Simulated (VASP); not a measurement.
# Nd2CdC2 (I4/mmm) in VASP: single point with PBE

Aim: the single point of Nd2CdC2 with PBE.

Program: VASP 6.6.1. These are calculated values, not measurements. Logs are shortened: lines on timing, memory, paths and dates and some standing lists are left out, and cuts for length are marked.

## 1. The cell of the first run

It takes space group I4/mmm (No. 139, tetragonal). The conventional cell has a = 3.810 Å, b = 3.810 Å, c = 13.612 Å, α = 90.00°, β = 90.00°, γ = 90.00°. Nd (site symmetry 4mm) has 5 C at 2.46 to 2.69 Å within 3.2 Å. Cd (site symmetry 4/mmm) has 2 C at 2.18 Å within 2.9 Å. C (site symmetry 4mm) has 1 Cd at 2.18 Å and 5 Nd at 2.46 to 2.69 Å within 2.9 Å.

The cell was generated, and may not be a known phase.

## 2. Single point, PBE

Contents of INCAR:

```
SYSTEM = Nd2CdC2
PREC     = Accurate       ! precision mode
ENCUT    = 600            ! plane-wave cutoff, eV
EDIFF    = 1E-6           ! SCF threshold, eV
ISMEAR   = 0              ! smearing method
SIGMA    = 0.1            ! smearing width, eV
LREAL    = .False.        ! projectors in reciprocal space
LASPH    = .True.         ! aspherical terms in the spheres
NELM     = 200            ! most SCF steps
ALGO     = Normal         ! electronic algorithm
ISIF     = 2              ! what is computed and relaxed
LWAVE    = .False.        ! write WAVECAR
LCHARG   = .False.        ! write CHGCAR
GGA      = PE             ! functional
NBANDS   = 32             ! bands
GGA_COMPAT= .False.      
LMAXMIX  = 6              ! l up to which the mixer works
```

Contents of KPOINTS:

```
Automatic mesh
0
Gamma
  6 6 6
  0 0 0
```

Contents of POSCAR:

```
Nd2CdC2
1.0
   -1.9051766169      1.9051766169      6.8061510609
    1.9051766169     -1.9051766169      6.8061510609
    1.9051766169      1.9051766169     -6.8061510609
Nd Cd C
2 1 2
Direct
    0.1589256435      0.1589256435      0.0000000000
    0.8410743565      0.8410743565      0.0000000000
    0.5000000000      0.5000000000      0.0000000000
    0.6602555109      0.6602555109      0.0000000000
    0.3397444891      0.3397444891      0.0000000000
```

Potentials or basis: VASP PAW PBE potentials, release 64 (Nd, Cd, C).

The run is started by

```sh
cat potpaw_PBE.64/Nd/POTCAR potpaw_PBE.64/Cd/POTCAR potpaw_PBE.64/C/POTCAR > POTCAR
mpirun -np 1 vasp_std > vasp.out
```

OUTCAR:

```text
SYSTEM = Nd2CdC2
   PREC = Accurate
   ENCUT = 600
   EDIFF = 1E-6
   ISMEAR = 0
   LREAL = .False.
   LASPH = .True.
   NELM = 200
   ISIF = 2
   GGA = PE

 ion  position               nearest neighbor table
   1  0.159  0.159  0.000-   5 2.46   4 2.69   4 2.69   4 2.69   4 2.69   3 3.46   3 3.46   3 3.46
                             3 3.46
   2  0.841  0.841  0.000-   4 2.46   5 2.69   5 2.69   5 2.69   5 2.69   3 3.46   3 3.46   3 3.46
                             3 3.46
   3  0.500  0.500  0.000-   4 2.18   5 2.18   1 3.46   1 3.46   1 3.46   2 3.46   2 3.46   2 3.46
                             1 3.46   2 3.46
   4  0.660  0.660  0.000-   3 2.18   2 2.46   1 2.69   1 2.69   1 2.69   1 2.69
   5  0.340  0.340  0.000-   3 2.18   1 2.46   2 2.69   2 2.69   2 2.69   2 2.69

  LATTYP: Found a body centered tetragonal cell.
 ALAT       =     3.8103532338
 C/A-ratio  =     3.5724514990

  Lattice vectors:

 A1 = (  -1.9051766169,   1.9051766169,   6.8061510609)
 A2 = (   1.9051766169,  -1.9051766169,   6.8061510609)
 A3 = (   1.9051766169,   1.9051766169,  -6.8061510609)

Analysis of symmetry for initial positions (statically):
=====================================================================
 Subroutine PRICEL returns:
 Original cell was already a primitive cell.

 Routine SETGRP: Setting up the symmetry group for a
 body centered tetragonal supercell.

 Subroutine GETGRP returns: Found 16 space group operations
 (whereof 16 operations were pure point group operations)
 out of a pool of 16 trial point group operations.

The static configuration has the point symmetry D_4h.

Analysis of symmetry for dynamics (positions and initial velocities):
=====================================================================
 Subroutine PRICEL returns:
 Original cell was already a primitive cell.

 Routine SETGRP: Setting up the symmetry group for a
 body centered tetragonal supercell.

 Subroutine GETGRP returns: Found 16 space group operations
 (whereof 16 operations were pure point group operations)
 out of a pool of 16 trial point group operations.

The dynamic configuration has the point symmetry D_4h.

 Subroutine INISYM returns: Found 16 space group operations
 (whereof 16 operations are pure point group operations),
 and found     1 'primitive' translations

----------------------------------------------------------------------------------------

                                     Primitive cell

  volume of cell :      98.8171

  direct lattice vectors                    reciprocal lattice vectors
    -1.905176617  1.905176617  6.806151061     0.000000000  0.262442860  0.073462960
     1.905176617 -1.905176617  6.806151061     0.262442860  0.000000000  0.073462960
     1.905176617  1.905176617 -6.806151061     0.262442860  0.262442860  0.000000000

  length of vectors
     7.320047004  7.320047004  7.320047004     0.272530844  0.272530844  0.371150252

  position of ions in fractional coordinates (direct lattice)
     0.158925643  0.158925643  0.000000000
     0.841074357  0.841074357  0.000000000
     0.500000000  0.500000000  0.000000000
     0.660255511  0.660255511  0.000000000
     0.339744489  0.339744489  0.000000000

  ion indices of the primitive-cell ions
   primitive index   ion index
                 1           1
                 2           2
                 3           3
                 4           4
                 5           5

----------------------------------------------------------------------------------------

 KPOINTS: Automatic mesh

Automatic generation of k-mesh.
 Grid dimensions read from file:
 generate k-points for:    6    6    6

 Generating k-lattice:

  Cartesian coordinates                     Fractional coordinates (reciprocal lattice)
     0.000000000  0.043740477  0.012243827     0.166666667  0.000000000  0.000000000
     0.043740477  0.000000000  0.012243827     0.000000000  0.166666667  0.000000000
     0.043740477  0.043740477  0.000000000     0.000000000  0.000000000  0.166666667

  Length of vectors
     0.045421807  0.045421807  0.061858375

  Shift w.r.t. Gamma in fractional coordinates (k-lattice)
     0.000000000  0.000000000  0.000000000

 Subroutine IBZKPT returns following result:
 ===========================================

 Found     30 irreducible k-points:

 Following reciprocal coordinates:
            Coordinates               Weight
  0.000000  0.000000  0.000000      1.000000
  0.166667  0.000000 -0.000000      8.000000
  0.333333  0.000000 -0.000000      8.000000
  0.500000  0.000000 -0.000000      4.000000
  0.166667  0.166667 -0.000000      8.000000
  0.333333  0.166667 -0.000000     16.000000
[... 16 lines left out ...]
 -0.333333 -0.333333  0.166667      8.000000
 -0.166667 -0.333333  0.166667      8.000000
 [... further k-points ...]
   k-points           NKPTS =     30   k-points in BZ     NKDIM =     30   number of bands    NBANDS=     32
   number of dos      NEDOS =    301   number of ions     NIONS =      5
   total plane-waves  NPLWV = 216000
   dimension x,y,z NGX =    60 NGY =   60 NGZ =   60
   dimension x,y,z NGXF=   120 NGYF=  120 NGZF=  120
   ions per type =               2   1   2
   NGX,Y,Z   is equivalent  to a cutoff of  13.63, 13.63, 13.63 a.u.
   NGXF,Y,Z  is equivalent  to a cutoff of  27.25, 27.25, 27.25 a.u.
 SYSTEM =  Nd2CdC2
   PREC   = accura    normal or accurate (medium, high low for compatibility)
   ISTART =      0    job   : 0-new  1-cont  2-samecut
   ICHARG =      2    charge: 1-file 2-atom 10-const
   ISPIN  =      1    spin polarized calculation?
   LNONCOLLINEAR =      F non collinear calculations
   LSORBIT =      F    spin-orbit coupling
   LASPH  =      T    aspherical Exc in radial PAW
   ENCUT  =  600.0 eV  44.10 Ry    6.64 a.u.  14.62 14.62 14.62*2*pi/ulx,y,z
   NELM   =    200;   NELMIN=  2; NELMDL= -5     # of ELM steps
   EDIFF  = 0.1E-05   stopping-criterion for ELM
   LREAL  =      F    real-space projection
   EDIFFG = 0.1E-04   stopping-criterion for IOM
   NSW    =      0    number of steps for IOM
   IBRION =     -1    ionic relax: 0-MD 1-quasi-New 2-CG
   NFREE  =      0    steps in history (QN), initial steepest desc. (CG)
   ISIF   =      2    stress and relaxation
   ISYM   =      2    0-nonsym 1-usesym 2-fastsym
   POTIM  = 0.5000    time-step for ionic-motion
   TEBEG  =    0.0;   TEEND  =   0.0 temperature during run
   PSTRESS=    0.0 pullay stress
   NELECT =      48.0000    total number of electrons
   NUPDOWN=      -1.0000    fix difference up-down
   EMIN   =  10.00;   EMAX   =-10.00  energy-range for DOS
   EFERMI =   0.00;   METHOD = LEGACY
   ISMEAR =     0;   SIGMA  =   0.10  broadening in eV -4-tet -1-fermi 0-gaus
   EFERMI_NEDOS =   21; number of points for ismear=-14 and -15
   IALGO  =     38    algorithm
   IMIX   =      4    mixing-type and parameters
     AMIX     =   0.40;   BMIX     =  1.00
     AMIX_MAG =   1.60;   BMIX_MAG =  1.00
  volume/ion in A,a.u.               =      19.76       133.37
  Fermi-wavevector in a.u.,A,eV,Ry     =   1.286899  2.431887 22.532741  1.656110
  Thomas-Fermi vector in A             =   2.418946
   LORBIT       =      0    0 simple, 1 ext, 2 COOP (PROOUT), +10 PAW based schemes
   GGA     = PE    functional components
   LHFCALC =     F    Hartree Fock is set to
   AEXX    =    0.0000 exact exchange contribution
   IVDW    =     0    specifies the selected vdW correction
   LEPSILON=     F    determine dielectric tensor
   LRPA    =     F    only Hartree local field effects (RPA)
 non-spin polarized calculation
 Gauss-broadening in eV      SIGMA  =   0.10
  energy-cutoff  :      600.00
  volume of cell :       98.82
 maximum number of plane-waves:      3315
 NGX is ok and might be reduce to    60
   NGX = 29   NGY = 29   NGZ = 29

 number of electron      47.9999999 magnetization

 Free energy of the ion-electron system (eV)
  ---------------------------------------------------
  ext. energy  EPLUGINS =         0.00000000
  ---------------------------------------------------
  free energy    TOTEN  =       -28.63226490 eV

  energy without entropy =      -28.40035768  energy(sigma->0) =      -28.51631129

 E-fermi :   4.1979     XC(G=0): -10.7246

 val. band max:        4.1974561990   @ k =   0.1667   0.1667   0.1667
 cond. band min:       4.1986722052   @ k =   0.0000   0.0000   0.0000
 fundamental gap:      0.0012160062
 Fermi energy:         4.1978925483

 k-point     1 :       0.0000    0.0000    0.0000
  band No.  band energies     occupation
      1     -32.4292      2.00000
      2     -32.3343      2.00000
      3     -14.0277      2.00000
      4     -13.5025      2.00000
      5     -13.5025      2.00000
      6     -13.4591      2.00000
[... 24 lines left out ...]
     31       4.5542      0.00000
     32       4.7779      0.00000

 k-point     2 :       0.1667    0.0000   -0.0000
  band No.  band energies     occupation
      1     -32.4156      2.00000
      2     -32.3333      2.00000
      3     -14.0144      2.00000
      4     -13.7352      2.00000
      5     -13.4685      2.00000
      6     -13.3966      2.00000
[... 24 lines left out ...]
     31       4.4421      0.00055
     32       4.4843      0.00005

 k-point     3 :       0.3333    0.0000   -0.0000
  band No.  band energies     occupation
      1     -32.3837      2.00000
      2     -32.3361      2.00000
      3     -14.0645      2.00000
      4     -14.0193      2.00000
      5     -13.5345      2.00000
      6     -13.3910      2.00000
[... 24 lines left out ...]
     31       4.3897      0.00667
     32       4.4483      0.00040

 k-point     4 :       0.5000    0.0000   -0.0000
  band No.  band energies     occupation
      1     -32.3539      2.00000
      2     -32.3513      2.00000
      3     -14.1424      2.00000
      4     -14.1413      2.00000
      5     -13.4965      2.00000
      6     -13.4568      2.00000
[... 654 lines left out ...]
     31       4.3742      0.01266
     32       4.4516      0.00033

 k-point    23 :      -0.3333   -0.3333    0.1667
  band No.  band energies     occupation
      1     -32.4012      2.00000
      2     -32.3334      2.00000
      3     -13.9641      2.00000
      4     -13.7677      2.00000
      5     -13.6245      2.00000
      6     -13.4070      2.00000
[... 24 lines left out ...]
     31       4.4037      0.00361
     32       4.4414      0.00058

 k-point    24 :      -0.1667   -0.3333    0.1667
  band No.  band energies     occupation
      1     -32.4144      2.00000
      2     -32.3346      2.00000
      3     -13.9897      2.00000
      4     -13.7507      2.00000
      5     -13.4702      2.00000
      6     -13.4025      2.00000
[... 24 lines left out ...]
     31       4.4166      0.00198
     32       4.4616      0.00019

 [... further k-points ...]

------------------------ aborting loop because EDIFF is reached ----------------------------------------

  FORCE on cell =-STRESS in cart. coord.  units (eV):
  Direction    XX          YY          ZZ          XY          YZ          ZX
  --------------------------------------------------------------------------------------
  -------------------------------------------------------------------------------------
  Total       -5.2685303     -5.2685303     -2.0016102      0.0000000      0.0000000      0.0000000
  in kB      -85.4216591    -85.4216591    -32.4532375      0.0000000      0.0000000      0.0000000
  external PRESSURE =     -67.7655186 kB  Pullay stress =       0.0000000 kB

 VOLUME and BASIS-vectors are now :
 -----------------------------------------------------------------------------
  energy-cutoff  :      600.00
  volume of cell :       98.82
      direct lattice vectors                 reciprocal lattice vectors
    -1.905176617  1.905176617  6.806151061     0.000000000  0.262442860  0.073462960
     1.905176617 -1.905176617  6.806151061     0.262442860  0.000000000  0.073462960
     1.905176617  1.905176617 -6.806151061     0.262442860  0.262442860  0.000000000

 POSITION                                       TOTAL-FORCE (eV/Angst)
 -----------------------------------------------------------------------------------
      0.00000      0.00000      2.16334        -0.000000     -0.000000      0.486759
      0.00000      0.00000     11.44896         0.000000      0.000000     -0.486759
      0.00000      0.00000      6.80615        -0.000000     -0.000000     -0.000000
      0.00000      0.00000      8.98760         0.000000      0.000000      0.743744
      0.00000      0.00000      4.62470        -0.000000     -0.000000     -0.743744
 -----------------------------------------------------------------------------------
    total drift:                               -0.000000     -0.000000      0.000000

  FREE ENERGIE OF THE ION-ELECTRON SYSTEM (eV)
  ---------------------------------------------------
  free  energy   TOTEN  =       -28.6322648964 eV

  energy  without entropy=      -28.4003576843  energy(sigma->0) =      -28.51631129
```

It took 9.1 min on 1 thread of AMD EPYC 9R45 (Zen 5), shared host; peak memory 0.56 GiB.

What came out:

```
Free energy            : -28.6323 eV
Pressure               : -6.8 GPa
Largest force          : 0.744 eV/Å
Band gap on the k mesh : zero (bands 24 and 25 overlap by 0.04 eV)
```

Forces on the atoms (eV/Å):
```
Nd   0.000  0.000  0.487
Nd   0.000  0.000 -0.487
Cd   0.000  0.000  0.000
C    0.000  0.000  0.744
C    0.000  0.000 -0.744
```

Stress tensor (GPa, compression positive):
```
-8.54  0.00  0.00
 0.00 -8.54  0.00
 0.00  0.00 -3.25
```

Caveat: the highest band is partly filled, so the run has too few bands; the stress differs along the axes, from -9 to -3 GPa; spin-orbit coupling is left out, which moves the levels of the heavy elements; semilocal functionals describe open f shells poorly, which spoils levels, moments and volumes. Spin polarisation is off, so any magnetic state and its effect on volume and gap are missing.
